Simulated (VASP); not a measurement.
# F2 in VASP: notebook

The runs below take F2 through single point, relaxation of the atoms, with PBEsol.

All numbers are computed with VASP 6.6.1; they aren't measurements. Logs are shortened: lines on timing, memory, paths and dates and some standing lists are left out, and cuts for length are marked.

### 1 The cell of the first run

The cell holds a molecule_in_box, 2 atoms: a = 11.000 Å, b = 11.500 Å, c = 12.000 Å, α = 90.00°, β = 90.00°, γ = 90.00°.

### 2 Single point, PBEsol

File INCAR:

```
ALGO     = Normal         # electronic algorithm
EDIFF    = 1E-6           # SCF threshold, eV
ENCUT    = 520            # plane-wave cutoff, eV
GGA      = PS             # functional
GGA_COMPAT= F            
ISIF     = 2              # what is computed and relaxed
ISMEAR   = 0              # smearing method
LASPH    = T              # aspherical terms in the spheres
LCHARG   = F              # write CHGCAR
LREAL    = F              # projectors in reciprocal space
LWAVE    = F              # write WAVECAR
NBANDS   = 14             # bands
NELM     = 120            # most SCF steps
NELMDL   = -8           
PREC     = Accurate       # precision mode
SIGMA    = 0.01           # smearing width, eV
```

File KPOINTS:

```
k-points
0
Gamma
  1 1 1
```

File POSCAR:

```
F
1.0
   11.0000000000      0.0000000000      0.0000000000
    0.0000000000     11.5000000000      0.0000000000
    0.0000000000      0.0000000000     12.0000000000
F
2
Direct
    0.5000000000      0.5000000000      0.4417432339
    0.5000000000      0.5000000000      0.5582567661
```

Potentials or basis: VASP PAW PBE potentials, release 64 (F).

Launch:

```bash
$ cat potpaw_PBE.64/F/POTCAR > POTCAR
$ mpirun -np 1 vasp_gam > vasp.out
```

OUTCAR:

```text
EDIFF = 1E-6
   ENCUT = 520
   GGA = PS
   ISIF = 2
   ISMEAR = 0
   LASPH = T
   LREAL = F
   NELM = 120
   NELMDL = -8
   PREC = Accurate

 ion  position               nearest neighbor table
   1  0.500  0.500  0.442-   2 1.40
   2  0.500  0.500  0.558-   1 1.40

  LATTYP: Found a simple orthorhombic cell.
 ALAT       =    11.0000000000
 B/A-ratio  =     1.0454545455
 C/A-ratio  =     1.0909090909

  Lattice vectors:

 A1 = (  11.0000000000,   0.0000000000,   0.0000000000)
 A2 = (   0.0000000000,  11.5000000000,   0.0000000000)
 A3 = (   0.0000000000,   0.0000000000,  12.0000000000)

Analysis of symmetry for initial positions (statically):
=====================================================================
 Subroutine PRICEL returns:
 Original cell was already a primitive cell.

 Routine SETGRP: Setting up the symmetry group for a
 simple orthorhombic supercell.

 Subroutine GETGRP returns: Found  8 space group operations
 (whereof  8 operations were pure point group operations)
 out of a pool of  8 trial point group operations.

The static configuration has the point symmetry D_2h.

Analysis of symmetry for dynamics (positions and initial velocities):
=====================================================================
 Subroutine PRICEL returns:
 Original cell was already a primitive cell.

 Routine SETGRP: Setting up the symmetry group for a
 simple orthorhombic supercell.

 Subroutine GETGRP returns: Found  8 space group operations
 (whereof  8 operations were pure point group operations)
 out of a pool of  8 trial point group operations.

The dynamic configuration has the point symmetry D_2h.

 Subroutine INISYM returns: Found  8 space group operations
 (whereof  8 operations are pure point group operations),
 and found     1 'primitive' translations

----------------------------------------------------------------------------------------

                                     Primitive cell

  volume of cell :    1518.0000

  direct lattice vectors                    reciprocal lattice vectors
    11.000000000  0.000000000  0.000000000     0.090909091  0.000000000  0.000000000
     0.000000000 11.500000000  0.000000000     0.000000000  0.086956522  0.000000000
     0.000000000  0.000000000 12.000000000     0.000000000  0.000000000  0.083333333

  length of vectors
    11.000000000 11.500000000 12.000000000     0.090909091  0.086956522  0.083333333

  position of ions in fractional coordinates (direct lattice)
     0.500000000  0.500000000  0.441743234
     0.500000000  0.500000000  0.558256766

  ion indices of the primitive-cell ions
   primitive index   ion index
                 1           1
                 2           2

----------------------------------------------------------------------------------------

 KPOINTS: k-points

Automatic generation of k-mesh.
 Grid dimensions read from file:
 generate k-points for:    1    1    1

 Generating k-lattice:

  Cartesian coordinates                     Fractional coordinates (reciprocal lattice)
     0.090909091  0.000000000  0.000000000     1.000000000  0.000000000  0.000000000
     0.000000000  0.086956522  0.000000000     0.000000000  1.000000000  0.000000000
     0.000000000  0.000000000  0.083333333     0.000000000  0.000000000  1.000000000

  Length of vectors
     0.090909091  0.086956522  0.083333333

  Shift w.r.t. Gamma in fractional coordinates (k-lattice)
     0.000000000  0.000000000  0.000000000

 Subroutine IBZKPT returns following result:
 ===========================================

 Found      1 irreducible k-points:

 Following reciprocal coordinates:
            Coordinates               Weight
  0.000000  0.000000  0.000000      1.000000
   k-points           NKPTS =      1   k-points in BZ     NKDIM =      1   number of bands    NBANDS=     14
   number of dos      NEDOS =    301   number of ions     NIONS =      2
   total plane-waves  NPLWV = 680400
   dimension x,y,z NGX =    84 NGY =   90 NGZ =   90
   dimension x,y,z NGXF=   168 NGYF=  180 NGZF=  180
   ions per type =               2
   NGX,Y,Z   is equivalent  to a cutoff of  12.70, 13.01, 12.47 a.u.
   NGXF,Y,Z  is equivalent  to a cutoff of  25.39, 26.02, 24.94 a.u.
 SYSTEM =  unknown system
   PREC   = accura    normal or accurate (medium, high low for compatibility)
   ISTART =      0    job   : 0-new  1-cont  2-samecut
   ICHARG =      2    charge: 1-file 2-atom 10-const
   ISPIN  =      1    spin polarized calculation?
   LNONCOLLINEAR =      F non collinear calculations
   LSORBIT =      F    spin-orbit coupling
   LASPH  =      T    aspherical Exc in radial PAW
   ENCUT  =  520.0 eV  38.22 Ry    6.18 a.u.  20.45 21.38 22.31*2*pi/ulx,y,z
   NELM   =    120;   NELMIN=  2; NELMDL= -8     # of ELM steps
   EDIFF  = 0.1E-05   stopping-criterion for ELM
   LREAL  =      F    real-space projection
[... 7 lines left out ...]
   TEBEG  =    0.0;   TEEND  =   0.0 temperature during run
   PSTRESS=    0.0 pullay stress
   NELECT =      14.0000    total number of electrons
   NUPDOWN=      -1.0000    fix difference up-down
   EMIN   =  10.00;   EMAX   =-10.00  energy-range for DOS
   EFERMI =   0.00;   METHOD = LEGACY
   ISMEAR =     0;   SIGMA  =   0.01  broadening in eV -4-tet -1-fermi 0-gaus
   EFERMI_NEDOS =   21; number of points for ismear=-14 and -15
   IALGO  =     38    algorithm
   IMIX   =      4    mixing-type and parameters
     AMIX     =   0.40;   BMIX     =  1.00
     AMIX_MAG =   1.60;   BMIX_MAG =  1.00
  volume/ion in A,a.u.               =     759.00      5121.98
  Fermi-wavevector in a.u.,A,eV,Ry     =   0.343316  0.648772  1.603659  0.117866
  Thomas-Fermi vector in A             =   1.249398
   LORBIT       =      0    0 simple, 1 ext, 2 COOP (PROOUT), +10 PAW based schemes
   GGA     = PS    functional components
   LHFCALC =     F    Hartree Fock is set to
   AEXX    =    0.0000 exact exchange contribution
   IVDW    =     0    specifies the selected vdW correction
   LEPSILON=     F    determine dielectric tensor
   LRPA    =     F    only Hartree local field effects (RPA)
 non-spin polarized calculation
 Gauss-broadening in eV      SIGMA  =   0.01
  energy-cutoff  :      520.00
  volume of cell :     1518.00
 maximum number of plane-waves:     20458
 NGX is ok and might be reduce to    84

 number of electron      14.0000005 magnetization

 Free energy of the ion-electron system (eV)
  ---------------------------------------------------
  ext. energy  EPLUGINS =         0.00000000
  ---------------------------------------------------
  free energy    TOTEN  =        -3.86425996 eV

  energy without entropy =       -3.86425996  energy(sigma->0) =       -3.86425996

 E-fermi :  -9.1171     XC(G=0):  -0.3511

 val. band max:       -9.2414454323   @ k =   0.0000   0.0000   0.0000
 cond. band min:      -5.5848175584   @ k =   0.0000   0.0000   0.0000
 fundamental gap:      3.6566278738
 Fermi energy:        -9.1170561081

 k-point     1 :       0.0000    0.0000    0.0000
  band No.  band energies     occupation
      1     -34.0817      2.00000
      2     -27.3635      2.00000
      3     -15.4150      2.00000
      4     -12.7982      2.00000
      5     -12.7982      2.00000
      6      -9.2415      2.00000
      7      -9.2414      2.00000
      8      -5.5848      0.00000
      9      -0.2110      0.00000
     10       0.7795      0.00000
     11       0.8633      0.00000
     12       0.9748      0.00000
     13       1.0652      0.00000
     14       1.0839      0.00000

------------------------ aborting loop because EDIFF is reached ----------------------------------------

  FORCE on cell =-STRESS in cart. coord.  units (eV):
  Direction    XX          YY          ZZ          XY          YZ          ZX
  --------------------------------------------------------------------------------------
  -------------------------------------------------------------------------------------
  Total       -0.1228168     -0.1232962      0.5112878      0.0000000      0.0000000      0.0000000
  in kB       -0.1296273     -0.1301333      0.5396401      0.0000000      0.0000000      0.0000000
  external PRESSURE =       0.0932932 kB  Pullay stress =       0.0000000 kB

 VOLUME and BASIS-vectors are now :
 -----------------------------------------------------------------------------
  energy-cutoff  :      520.00
  volume of cell :     1518.00
      direct lattice vectors                 reciprocal lattice vectors
    11.000000000  0.000000000  0.000000000     0.090909091  0.000000000  0.000000000
     0.000000000 11.500000000  0.000000000     0.000000000  0.086956522  0.000000000
     0.000000000  0.000000000 12.000000000     0.000000000  0.000000000  0.083333333

 POSITION                                       TOTAL-FORCE (eV/Angst)
 -----------------------------------------------------------------------------------
      5.50000      5.75000      5.30092         0.000000      0.000000     -0.436351
      5.50000      5.75000      6.69908         0.000000      0.000000      0.436351
 -----------------------------------------------------------------------------------
    total drift:                                0.000000     -0.000000      0.000000

  FREE ENERGIE OF THE ION-ELECTRON SYSTEM (eV)
  ---------------------------------------------------
  free  energy   TOTEN  =        -3.8642599573 eV

  energy  without entropy=       -3.8642599573  energy(sigma->0) =       -3.86425996
```

Wall time 1.7 min (1 thread of Intel Xeon (Emerald Rapids), shared host); peak memory 1.1 GiB.

Results:

```yaml
Free_energy: -3.8643 eV
Largest_force: 0.436 eV/Å
Gap_between_the_frontier_levels: 3.66 eV
```

Forces on the atoms (eV/Å):
```
F    0.000  0.000 -0.436
F    0.000  0.000  0.436
```

Caveat: the PAW data sets were made with another functional, which shifts forces and pressure a little.

### 3 Relaxation of the atoms, PBEsol

File INCAR:

```
ALGO = Normal
EDIFF = 1E-7
EDIFFG = -0.005
ENCUT = 520
GGA = PS
GGA_COMPAT = F
IBRION = 2
ISIF = 2
ISMEAR = 0
LASPH = T
LCHARG = F
LREAL = F
LWAVE = F
NELM = 120
NELMDL = -8
NELMIN = 4
NSW = 50
PREC = Accurate
SIGMA = 0.01
```

KPOINTS is that of step 2.

File POSCAR:

```
F
1.0
   11.0000000000      0.0000000000      0.0000000000
    0.0000000000     11.5000000000      0.0000000000
    0.0000000000      0.0000000000     12.0000000000
F
2
Direct
    0.5000000000      0.5000000000      0.4408333333
    0.5000000000      0.5000000000      0.5591666667
```

Potentials or basis: VASP PAW PBE potentials, release 64 (F).

Launch:

```bash
$ cat potpaw_PBE.64/F/POTCAR > POTCAR
$ mpirun -np 1 vasp_gam > vasp.out
```

Wall time 3.3 min (1 thread of Intel Xeon 8481C, shared host); peak memory 1.2 GiB.

The run converged. Its results:

* Free energy: -3.8667 eV
* Energy gained by relaxing: 1.0 meV/atom
* Ionic steps: 3
* Gap between the frontier levels: 3.51 eV

Step by step:
| step | energy change (eV) | largest force (eV/Å) | pressure (GPa) |
| --- | --- | --- | --- |
| 1 | 0.0000 | 0.3812 | -0.03 |
| 2 | 0.0115 | 1.0621 | 0.04 |
| 3 | -0.0020 | 0.0004 | -0.01 |

Final structure:
```yaml
crystal:
  lattice:
    - [11.00000, 0.00000, 0.00000]
    - [0.00000, 11.50000, 0.00000]
    - [0.00000, 0.00000, 12.00000]
  atoms:
    - { symbol: F, position: [0.50000, 0.50000, 0.44127] }
    - { symbol: F, position: [0.50000, 0.50000, 0.55873] }
```

Levels at points of the mesh, in eV from the valence-band top:
```
           k point  band 4  band 5  band 6  band 7  band 8  band 9  band 10  band 11
(0.00, 0.00, 0.00)   -3.45   -3.45    0.00    0.00    3.51    9.08    10.08    10.16
```

Caveat: the PAW data sets were made with another functional, which shifts forces and pressure a little.
